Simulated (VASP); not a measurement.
**In6O: single point with PBE**

Crystal: In6O.

```xyz
7
Lattice="7.0322 0.0000 0.0000 0.0000 7.0322 0.0000 0.0000 0.0000 7.0322" Properties=species:S:1:pos:R:3 pbc="T T T"
In    3.5161    3.5161    1.3738
In    3.5161    3.5161    5.6584
In    1.3738    3.5161    3.5161
In    5.6584    3.5161    3.5161
In    3.5161    1.3738    3.5161
In    3.5161    5.6584    3.5161
O     0.0000    0.0000    0.0000
```

The cell was built from a structure type or drawn by symmetry, and may not be a known phase.

| Item | Value |
| --- | --- |
| Program | VASP 6.6.1 |
| Task | single point |
| Functional | PBE |
| Potentials or basis | VASP PAW PBE potentials, release 64 (In_d, O) |
| Cutoff | 600 eV |
| k mesh | 3 × 3 × 3 |
| Occupations | gaussian, width 0.2 eV |
| Spin | no spin polarisation |
| Dipole correction | no |
| Further INCAR settings | ALGO = Normal; EDIFF = 1e-06; NBANDS = 51 |

```
Pressure               : 0.5 GPa
Largest force          : 0.020 eV/Å
Band gap on the k mesh : zero (bands 42 and 43 overlap by 0.83 eV)
```

Forces in eV/Å, atoms in the order of the input:
```
In   0.000  0.000 -0.020
In   0.000  0.000  0.020
In  -0.020  0.000  0.000
In   0.020  0.000  0.000
In   0.000 -0.020  0.000
In   0.000  0.020  0.000
O    0.000  0.000  0.000
```

Levels at points of the mesh, in eV from the Fermi level:
```
           k point  band 39  band 40  band 41  band 42  band 43  band 44
(0.00, 0.00, 0.00)    -0.13    -0.13    -0.13     0.80     0.80     0.80
```

It took 2.8 min on 1 thread of Intel Xeon 8259CL (shared host), peak memory 0.45 GiB.

Caveat: spin-orbit coupling is left out, which moves the levels of the heavy elements.
